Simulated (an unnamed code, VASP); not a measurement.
## One calculation of SnO, two programs

The input INCAR:

```
PREC = Accurate
ENCUT = 520
EDIFF = 1E-6
ISMEAR = 0
SIGMA = 0.05
LREAL = F
LASPH = T
NELM = 120
ALGO = Normal
ISIF = 2
LWAVE = F
LCHARG = F
LDIPOL = T
IDIPOL = 3
DIPOL = 0.5 0.5 0.399
GGA = PE
IVDW = 12
NBANDS = 50
GGA_COMPAT = F
NELMDL = -8
```

Contents of KPOINTS:

```
regular mesh
0
Gamma
  7 7 1
```

POSCAR

```
SnO
1.0
    3.8201710175      0.0000000000      0.0000000000
    0.0000000000      3.8201710175      0.0000000000
    0.0000000000      0.0000000000     22.2260715637
Sn O
4 4
Direct
    0.5000000000      0.0000000000      0.2024649290
    0.0000000000      0.5000000000      0.3087831227
    0.1250000000      0.6250000000      0.4896517925
   -0.3750000000      1.1250000000      0.5959699862
    0.0000000000      0.0000000000      0.2556240258
    0.5000000000      0.5000000000      0.2556240258
   -0.3750000000      0.6250000000      0.5428108894
    0.1250000000      1.1250000000      0.5428108894
```

Input for the unnamed code:

```yaml
crystal:
  lattice:
    - [3.8201710175, 0.0, 0.0]
    - [0.0, 3.8201710175, 0.0]
    - [0.0, 0.0, 22.2260715637]
  atoms:
    - { symbol: Sn, position: [0.5, 0.0, 0.202464929] }
    - { symbol: O, position: [0.0, 0.0, 0.2556240258] }
    - { symbol: O, position: [0.5, 0.5, 0.2556240258] }
    - { symbol: Sn, position: [0.0, 0.5, 0.3087831227] }
    - { symbol: Sn, position: [0.125, 0.625, 0.4896517925] }
    - { symbol: O, position: [-0.375, 0.625, 0.5428108894] }
    - { symbol: O, position: [0.125, 1.125, 0.5428108894] }
    - { symbol: Sn, position: [-0.375, 1.125, 0.5959699862] }
basis:
  ecutwfc: 420
kpoints:
  mp_grid: { grid: [7, 7, 1] }
hamiltonian:
  xc: pbe
  pseudopotentials: { kind: paw, paw: { folder: soft_1 } }
  dispersion: d3bj
scf:
  occupations: { method: gaussian, width: 0.05 }
output:
  forces: true
  eigenvalues: true
efield:
  axis: 3
  dipole_correction: true
  ramp_width: 0.04
```

Alike in both runs: task single point; functional PBE; dispersion D3(BJ); k mesh 7 × 7 × 1; occupations gaussian, width 0.05 eV; no spin polarisation.

|  | VASP | unnamed code |
| --- | --- | --- |
| version | VASP 6.6.1 | unnamed code |
| potentials or method | VASP PAW PBE potentials, release 64 (Sn_d, O) | scalar-relativistic, plane waves, PAW |
| plane-wave cutoff (eV) | 520 | 420 |
| valence electrons in the cell | 80 | 80 |

VASP gave:

```
gap on the k mesh at the Fermi level (eV) : 2.31
least direct gap on the mesh (eV)         : 2.51
rms of the force components (eV/Å)        : 0.030
```

Problem. Which values does the unnamed code return?

Solution. gap on the k mesh at the Fermi level (eV): 2.32; least direct gap on the mesh (eV): 2.55; rms of the force components (eV/Å): 0.036.

Time and hardware:

|  | unnamed code | VASP |
| --- | --- | --- |
| wall time | 5.7 s | not given |
| run on | 2 threads | 1 core |
| processor | AMD EPYC 9R45 (Zen 5) | virtual AMD Turin |
| launch command | `dft run input.yaml --threads 2 --pin off --max-ram 6144MiB --backend cpu --events-out ev --progress --plain --runs-dir out` | `mpirun -np 1 vasp_std > vasp.out` |

Each run was timed once on a host shared with other jobs, which can slow it. A time includes anything else that the run computed. The unnamed code was a development build. These times show the scale of the cost.
